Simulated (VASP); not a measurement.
# Cr: relaxation of cell and atoms with PBE

The system is Cr.

```
Cr
1.0
     0.00000    1.81349    1.81349
     1.81349    0.00000    1.81349
     1.81349    1.81349    0.00000
Cr
1
Direct
  0.00000 0.00000 0.00000
```

```yaml
Program: VASP 6.6.1
Task: relaxation of cell and atoms
Functional: PBE
Potentials_or_basis: VASP PAW PBE potentials, release 64 (Cr_pv)
Cutoff: 600 eV
k_mesh: 8 × 8 × 8
Occupations: gaussian, width 0.1 eV
Spin: no spin polarisation
Dipole_correction: no
Further_INCAR_settings: ALGO = Fast; EDIFF = 1e-06; IBRION = 2; EDIFFG = -0.04; NSW = 90; ISIF = 3
```

```
Pressure after relaxing : -0.3 GPa
Band gap on the k mesh  : zero (band 6 reaches 12.70 eV, above the bottom of band 7 at 9.80 eV)
```

Final structure:
```yaml
crystal:
  lattice:
    - [0.00000, 1.81349, 1.81349]
    - [1.81349, 0.00000, 1.81349]
    - [1.81349, 1.81349, 0.00000]
  atoms:
    - { symbol: Cr, position: [0.00000, 0.00000, 0.00000] }
```

Levels at points of the mesh, in eV from the Fermi level:
```tsv
k point	band 4	band 5	band 6	band 7	band 8	band 9
(0.00, 0.00, 0.00)	-7.38	-0.36	-0.36	-0.36	1.38	1.38
(0.50, 0.00, 0.00)	-3.80	-0.48	-0.48	0.93	2.56	2.56
(0.50, 0.50, 0.00)	-3.99	-3.17	2.54	2.87	2.87	3.79
```

Wall time 7.8 s on 1 thread of Intel(R) Xeon(R) Platinum 8488C (Sapphire Rapids), with other jobs on the host, peak memory 0.12 GiB.

Caveat: the k points lie up to 0.38 Å⁻¹ apart in the final cell; the relaxation stopped at its first step, so nothing moved; the run has no spin polarisation. Spin polarisation is off, so any magnetic state and its effect on volume and gap are missing.
